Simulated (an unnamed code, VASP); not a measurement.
**TiAl3H: VASP beside the unnamed code**

```
Al Ti H
1.0
     5.01332    0.00000    0.00000
     2.16500    4.52174    0.00000
     0.00000    0.00000   22.06772
Al Ti H
6 2 2
Direct
  0.50000 0.00000 0.18126
  0.00000 0.50000 0.18126
  0.00000 0.00000 0.24180
  0.00000 0.50000 0.30612
  0.50000 0.00000 0.30612
  0.50000 0.50000 0.36559
  0.50000 0.50000 0.24180
  0.00000 0.00000 0.36244
  0.00000 0.88221 0.42948
  0.00000 0.11779 0.42948
```

Alike in both runs: task single point; functional LDA; k mesh 6 × 6 × 1; occupations gaussian, width 0.1 eV; no spin polarisation.

```csv
,VASP,unnamed code
version,VASP 6.6.1,unnamed code
potentials or method,"VASP PAW LDA potentials, release 64 (Al, Ti_sv, H)","scalar-relativistic, plane waves, PAW"
plane-wave cutoff (eV),520,420
valence electrons in the cell,44,44
```

The unnamed code gave:

* gap on the k mesh at the Fermi level (eV): none
* rms of the force components (eV/Å): 0.926

Question: Which values does VASP return?

Answer: gap on the k mesh at the Fermi level (eV): none; rms of the force components (eV/Å): 0.932.

The unnamed code warns that its potentials were made for another functional, while VASP's fit it. LDA's correlation is that of Perdew and Zunger in VASP and of Perdew and Wang (1992) in the unnamed code. A gap of «none» marks a metal or a gap that the smearing closes.

Cost of the runs:

- unnamed code: 33 s of wall time on 1 thread of an Arm Neoverse V1, started by `dft run input.yaml --threads 1 --pin off --max-ram 3072MiB --backend cpu --events-out ev --progress --plain --runs-dir out`.

Each run was timed once on a host shared with other jobs, which can slow it. A time includes anything else that the run computed. The unnamed code was a development build.
